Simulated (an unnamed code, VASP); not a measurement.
## ScAl in VASP and in the unnamed code

```
Sc Al
1.0
     3.30213    0.00000    0.00000
     0.00000    3.30213    0.00000
     0.00000    0.00000    3.30213
Sc Al
1 1
Direct
  0.50000 0.50000 0.50000
  0.00000 0.00000 0.00000
```

Change from the starting cell: volume scaled by 0.9405, crystal datasets.

Alike in both runs: task electric field gradients; functional LDA; k mesh 10 × 10 × 10; occupations fermi-dirac, width 0.05 eV; no spin polarisation.

|  | VASP | unnamed code |
| --- | --- | --- |
| version | VASP 6.6.1 | unnamed code |
| potentials or method | VASP PAW LDA potentials, release 64 (Sc_sv, Al), cutoff 520 eV | all-electron PAW with datasets made for the crystal, scalar-relativistic |

The unnamed code gave:

| Quantity | Value |
| --- | --- |
| pressure (GPa) | 0.4 |

Task: What did VASP give for the same quantities?

Result: Pressure (GPa): 0.6.

LDA's correlation is that of Perdew and Zunger in VASP and of Perdew and Wang (1992) in the unnamed code. The unnamed code ran all-electron here, and VASP with PAW potentials.
